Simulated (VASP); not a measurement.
# Li2As (Fd-3m) in VASP: single point with PBE

Aim: the single point of Li2As with PBE.

Everything below comes from runs of VASP 6.6.1. Logs are shortened: lines on timing, memory, paths and dates and some standing lists are left out, and cuts for length are marked.

## (1) The cell of the first run

It takes space group Fd-3m (No. 227, cubic). Conventional cell: a = 7.136 Å, b = 7.136 Å, c = 7.136 Å, α = 90.00°, β = 90.00°, γ = 90.00°. Li (site symmetry -3m) has 6 Li at 2.52 Å and 6 As at 2.96 Å within 3.3 Å. As (site symmetry -43m) has 12 Li at 2.96 Å and 4 As at 3.09 Å within 3.9 Å.

## (2) Single point, PBE

INCAR reads:

```
  PREC = Accurate
  ENCUT = 750
  EDIFF = 1E-6
  ISMEAR = 0
  SIGMA = 0.1
  LREAL = False
  LASPH = True
  NELM = 120
  ALGO = Normal
  ISIF = 2
  LWAVE = False
  LCHARG = True
  GGA = PE
  LELF = True
  LVHAR = True
  NBANDS = 20
  GGA_COMPAT = False
```

KPOINTS reads:

```
Automatic mesh
0
Gamma
  4 4 4
```

POSCAR reads:

```
Li2As
1.0
    0.0000000000      3.5681630222      3.5681630222
    3.5681630222      0.0000000000      3.5681630222
    3.5681630222      3.5681630222      0.0000000000
Li As
4 2
Direct
    0.6250000000      0.6250000000      0.6250000000
    0.1250000000      0.6250000000      0.6250000000
    0.6250000000      0.6250000000      0.1250000000
    0.6250000000      0.1250000000      0.6250000000
    0.0000000000      0.0000000000      0.0000000000
    0.2500000000      0.2500000000      0.2500000000
```

Potentials or basis: VASP PAW PBE potentials, release 64 (Li_sv, As).

On the command line:

```console
$ cat potpaw_PBE.64/Li_sv/POTCAR potpaw_PBE.64/As/POTCAR > POTCAR
$ mpirun -np 1 vasp_std > vasp.out
```

OUTCAR:

```text
PREC = Accurate
   ENCUT = 750
   EDIFF = 1E-6
   ISMEAR = 0
   LREAL = False
   LASPH = True
   NELM = 120
   ISIF = 2
   GGA = PE

 ion  position               nearest neighbor table
   1  0.625  0.625  0.625-   2 2.52   3 2.52   4 2.52   3 2.52   4 2.52   2 2.52
   2  0.125  0.625  0.625-   1 2.52   3 2.52   4 2.52   1 2.52   3 2.52   4 2.52
   3  0.625  0.625  0.125-   1 2.52   1 2.52   2 2.52   4 2.52   4 2.52   2 2.52
   4  0.625  0.125  0.625-   1 2.52   3 2.52   1 2.52   2 2.52   3 2.52   2 2.52
   5  0.000  0.000  0.000-
   6  0.250  0.250  0.250-

  LATTYP: Found a face centered cubic cell.
 ALAT       =     7.1363260444

  Lattice vectors:

 A1 = (   0.0000000000,   3.5681630222,   3.5681630222)
 A2 = (   3.5681630222,   0.0000000000,   3.5681630222)
 A3 = (   3.5681630222,   3.5681630222,   0.0000000000)

Analysis of symmetry for initial positions (statically):
=====================================================================
 Subroutine PRICEL returns:
 Original cell was already a primitive cell.

 Routine SETGRP: Setting up the symmetry group for a
 face centered cubic supercell.

 Subroutine GETGRP returns: Found 48 space group operations
 (whereof 24 operations were pure point group operations)
 out of a pool of 48 trial point group operations.

The static configuration has the point symmetry T_d .
 The point group associated with its full space group is O_h .

Analysis of symmetry for dynamics (positions and initial velocities):
=====================================================================
 Subroutine PRICEL returns:
 Original cell was already a primitive cell.

 Routine SETGRP: Setting up the symmetry group for a
 face centered cubic supercell.

 Subroutine GETGRP returns: Found 48 space group operations
 (whereof 24 operations were pure point group operations)
 out of a pool of 48 trial point group operations.

The dynamic configuration has the point symmetry T_d .
 The point group associated with its full space group is O_h .

 Subroutine INISYM returns: Found 48 space group operations
 (whereof 24 operations are pure point group operations),
 and found     1 'primitive' translations

----------------------------------------------------------------------------------------

                                     Primitive cell

  volume of cell :      90.8582

  direct lattice vectors                    reciprocal lattice vectors
     0.000000000  3.568163022  3.568163022    -0.140128127  0.140128127  0.140128127
     3.568163022  0.000000000  3.568163022     0.140128127 -0.140128127  0.140128127
     3.568163022  3.568163022  0.000000000     0.140128127  0.140128127 -0.140128127

  length of vectors
     5.046144539  5.046144539  5.046144539     0.242709035  0.242709035  0.242709035

  position of ions in fractional coordinates (direct lattice)
     0.625000000  0.625000000  0.625000000
     0.125000000  0.625000000  0.625000000
     0.625000000  0.625000000  0.125000000
     0.625000000  0.125000000  0.625000000
     0.000000000  0.000000000  0.000000000
     0.250000000  0.250000000  0.250000000

  ion indices of the primitive-cell ions
   primitive index   ion index
                 1           1
                 2           2
                 3           3
                 4           4
                 5           5
                 6           6

----------------------------------------------------------------------------------------

 KPOINTS: Automatic mesh

Automatic generation of k-mesh.
 Grid dimensions read from file:
 generate k-points for:    4    4    4

 Generating k-lattice:

  Cartesian coordinates                     Fractional coordinates (reciprocal lattice)
    -0.035032032  0.035032032  0.035032032     0.250000000  0.000000000  0.000000000
     0.035032032 -0.035032032  0.035032032     0.000000000  0.250000000  0.000000000
     0.035032032  0.035032032 -0.035032032     0.000000000  0.000000000  0.250000000

  Length of vectors
     0.060677259  0.060677259  0.060677259

  Shift w.r.t. Gamma in fractional coordinates (k-lattice)
     0.000000000  0.000000000  0.000000000

 Subroutine IBZKPT returns following result:
 ===========================================

 Found      8 irreducible k-points:

 Following reciprocal coordinates:
            Coordinates               Weight
  0.000000  0.000000  0.000000      1.000000
  0.250000  0.000000  0.000000      8.000000
  0.500000  0.000000  0.000000      4.000000
  0.250000  0.250000  0.000000      6.000000
  0.500000  0.250000  0.000000     24.000000
 -0.250000  0.250000  0.000000     12.000000
  0.500000  0.500000  0.000000      3.000000
 -0.250000  0.500000  0.250000      6.000000
   k-points           NKPTS =      8   k-points in BZ     NKDIM =      8   number of bands    NBANDS=     20
   number of dos      NEDOS =    301   number of ions     NIONS =      6
   total plane-waves  NPLWV = 110592
   dimension x,y,z NGX =    48 NGY =   48 NGZ =   48
   dimension x,y,z NGXF=    96 NGYF=   96 NGZF=   96
   ions per type =               4   2
   NGX,Y,Z   is equivalent  to a cutoff of  15.81, 15.81, 15.81 a.u.
   NGXF,Y,Z  is equivalent  to a cutoff of  31.63, 31.63, 31.63 a.u.
 SYSTEM =  unknown system
   PREC   = accura    normal or accurate (medium, high low for compatibility)
   ISTART =      0    job   : 0-new  1-cont  2-samecut
   ICHARG =      2    charge: 1-file 2-atom 10-const
   ISPIN  =      1    spin polarized calculation?
   LNONCOLLINEAR =      F non collinear calculations
   LSORBIT =      F    spin-orbit coupling
   LASPH  =      T    aspherical Exc in radial PAW
   ENCUT  =  750.0 eV  55.12 Ry    7.42 a.u.  11.27 11.27 11.27*2*pi/ulx,y,z
   NELM   =    120;   NELMIN=  2; NELMDL= -5     # of ELM steps
   EDIFF  = 0.1E-05   stopping-criterion for ELM
   LREAL  =      F    real-space projection
   EDIFFG = 0.1E-04   stopping-criterion for IOM
   NSW    =      0    number of steps for IOM
   IBRION =     -1    ionic relax: 0-MD 1-quasi-New 2-CG
   NFREE  =      0    steps in history (QN), initial steepest desc. (CG)
   ISIF   =      2    stress and relaxation
   ISYM   =      2    0-nonsym 1-usesym 2-fastsym
   POTIM  = 0.5000    time-step for ionic-motion
   TEBEG  =    0.0;   TEEND  =   0.0 temperature during run
   PSTRESS=    0.0 pullay stress
   NELECT =      22.0000    total number of electrons
   NUPDOWN=      -1.0000    fix difference up-down
   EMIN   =  10.00;   EMAX   =-10.00  energy-range for DOS
   EFERMI =   0.00;   METHOD = LEGACY
   ISMEAR =     0;   SIGMA  =   0.10  broadening in eV -4-tet -1-fermi 0-gaus
   EFERMI_NEDOS =   21; number of points for ismear=-14 and -15
   IALGO  =     38    algorithm
   IMIX   =      4    mixing-type and parameters
     AMIX     =   0.40;   BMIX     =  1.00
     AMIX_MAG =   1.60;   BMIX_MAG =  1.00
  volume/ion in A,a.u.               =      15.14       102.19
  Fermi-wavevector in a.u.,A,eV,Ry     =   1.020378  1.928235 14.165992  1.041171
  Thomas-Fermi vector in A             =   2.153944
   LORBIT       =      0    0 simple, 1 ext, 2 COOP (PROOUT), +10 PAW based schemes
   GGA     = PE    functional components
   LHFCALC =     F    Hartree Fock is set to
   AEXX    =    0.0000 exact exchange contribution
   IVDW    =     0    specifies the selected vdW correction
   LEPSILON=     F    determine dielectric tensor
   LRPA    =     F    only Hartree local field effects (RPA)
 non-spin polarized calculation
 Gauss-broadening in eV      SIGMA  =   0.10
  energy-cutoff  :      750.00
  volume of cell :       90.86
 maximum number of plane-waves:      4279
 NGX is ok and might be reduce to    48

 number of electron      22.0000001 magnetization

 Free energy of the ion-electron system (eV)
  ---------------------------------------------------
  ext. energy  EPLUGINS =         0.00000000
  ---------------------------------------------------
  free energy    TOTEN  =       -17.61431312 eV

  energy without entropy =      -17.57714210  energy(sigma->0) =      -17.59572761

 E-fermi :   3.6591     XC(G=0):  -9.2478

 val. band max:        3.6005547460   @ k =  -0.2500   0.2500   0.0000
 cond. band min:       3.6735893181   @ k =   0.5000   0.2500   0.0000
 fundamental gap:      0.0730345721
 Fermi energy:         3.6591434155

 k-point     1 :       0.0000    0.0000    0.0000
  band No.  band energies     occupation
      1     -42.6430      2.00000
      2     -42.5498      2.00000
      3     -42.5498      2.00000
      4     -42.5498      2.00000
      5      -8.1392      2.00000
      6      -4.3378      2.00000
[... 12 lines left out ...]
     19       9.9113      0.00000
     20      11.8928      0.00000

 k-point     2 :       0.2500    0.0000    0.0000
  band No.  band energies     occupation
      1     -42.6332      2.00000
      2     -42.5596      2.00000
      3     -42.5499      2.00000
      4     -42.5499      2.00000
      5      -7.8596      2.00000
      6      -4.9409      2.00000
[... 12 lines left out ...]
     19      10.3186      0.00000
     20      11.6965      0.00000

 k-point     3 :       0.5000    0.0000    0.0000
  band No.  band energies     occupation
      1     -42.6196      2.00000
      2     -42.5732      2.00000
      3     -42.5499      2.00000
      4     -42.5499      2.00000
      5      -7.4338      2.00000
      6      -5.6737      2.00000
[... 12 lines left out ...]
     19       9.4400      0.00000
     20      12.6948      0.00000

 k-point     4 :       0.2500    0.2500    0.0000
  band No.  band energies     occupation
      1     -42.6293      2.00000
      2     -42.5635      2.00000
      3     -42.5499      2.00000
      4     -42.5499      2.00000
      5      -7.7447      2.00000
      6      -5.1421      2.00000
[... 12 lines left out ...]
     19       9.7088      0.00000
     20      11.8167      0.00000

 k-point     5 :       0.5000    0.2500    0.0000
  band No.  band energies     occupation
      1     -42.6128      2.00000
      2     -42.5800      2.00000
      3     -42.5500      2.00000
      4     -42.5499      2.00000
      5      -7.2141      2.00000
      6      -5.9558      2.00000
[... 12 lines left out ...]
     19      10.8225      0.00000
     20      11.2733      0.00000

 k-point     6 :      -0.2500    0.2500    0.0000
  band No.  band energies     occupation
      1     -42.6197      2.00000
      2     -42.5731      2.00000
      3     -42.5499      2.00000
      4     -42.5499      2.00000
      5      -7.4404      2.00000
      6      -5.6431      2.00000
[... 12 lines left out ...]
     19      10.6934      0.00000
     20      11.1143      0.00000

 k-point     7 :       0.5000    0.5000    0.0000
  band No.  band energies     occupation
      1     -42.5964      2.00000
      2     -42.5964      2.00000
      3     -42.5500      2.00000
      4     -42.5500      2.00000
      5      -6.6250      2.00000
      6      -6.6250      2.00000
[... 12 lines left out ...]
     19      10.1918      0.00000
     20      10.1918      0.00000

 k-point     8 :      -0.2500    0.5000    0.2500
  band No.  band energies     occupation
      1     -42.5964      2.00000
      2     -42.5964      2.00000
      3     -42.5500      2.00000
      4     -42.5500      2.00000
      5      -6.6244      2.00000
      6      -6.6244      2.00000
[... 12 lines left out ...]
     19      10.4085      0.00000
     20      10.4085      0.00000

------------------------ aborting loop because EDIFF is reached ----------------------------------------

  FORCE on cell =-STRESS in cart. coord.  units (eV):
  Direction    XX          YY          ZZ          XY          YZ          ZX
  --------------------------------------------------------------------------------------
  -------------------------------------------------------------------------------------
  Total        0.8039223      0.8039223      0.8039223      0.0000000      0.0000000     -0.0000000
  in kB       14.1762252     14.1762252     14.1762252      0.0000000      0.0000000     -0.0000000
  external PRESSURE =      14.1762252 kB  Pullay stress =       0.0000000 kB

 VOLUME and BASIS-vectors are now :
 -----------------------------------------------------------------------------
  energy-cutoff  :      750.00
  volume of cell :       90.86
      direct lattice vectors                 reciprocal lattice vectors
     0.000000000  3.568163022  3.568163022    -0.140128127  0.140128127  0.140128127
     3.568163022  0.000000000  3.568163022     0.140128127 -0.140128127  0.140128127
     3.568163022  3.568163022  0.000000000     0.140128127  0.140128127 -0.140128127

 POSITION                                       TOTAL-FORCE (eV/Angst)
 -----------------------------------------------------------------------------------
      4.46020      4.46020      4.46020         0.000000     -0.000000     -0.000000
      4.46020      2.67612      2.67612         0.000000     -0.000000     -0.000000
      2.67612      2.67612      4.46020         0.000000     -0.000000     -0.000000
      2.67612      4.46020      2.67612         0.000000     -0.000000     -0.000000
      0.00000      0.00000      0.00000         0.000000      0.000000      0.000000
      1.78408      1.78408      1.78408        -0.000000     -0.000000     -0.000000
 -----------------------------------------------------------------------------------
    total drift:                                0.000000      0.000000      0.000000

  FREE ENERGIE OF THE ION-ELECTRON SYSTEM (eV)
  ---------------------------------------------------
  free  energy   TOTEN  =       -17.6143131240 eV

  energy  without entropy=      -17.5771420973  energy(sigma->0) =      -17.59572761
```

It took 49 s on 1 thread of Intel Xeon 8481C, shared host; peak memory 0.31 GiB.

Results:

| Property | Result |
| --- | --- |
| Free energy | -17.6143 eV |
| Pressure | 1.4 GPa |
| Band gap on the k mesh | zero (bands 11 and 12 overlap by 3.55 eV) |

Levels at points of the mesh, in eV from the Fermi level:
| k point | band 8 | band 9 | band 10 | band 11 | band 12 | band 13 | band 14 | band 15 |
| --- | --- | --- | --- | --- | --- | --- | --- | --- |
| (0.00, 0.00, 0.00) | -2.05 | -2.05 | -1.53 | -1.53 | -1.53 | 0.82 | 0.98 | 3.16 |
| (0.50, 0.00, 0.00) | -3.12 | -3.12 | -0.30 | -0.30 | 0.08 | 1.74 | 2.98 | 4.74 |
| (0.50, 0.50, 0.00) | -3.87 | -2.33 | -2.33 | 2.02 | 2.02 | 2.22 | 2.22 | 6.03 |

Caveat: the k points lie up to 0.38 Å⁻¹ apart, too coarse for converged energies and pressures of a metal.

The gap in the log of VASP goes by the Fermi energy; the results here count the filled bands.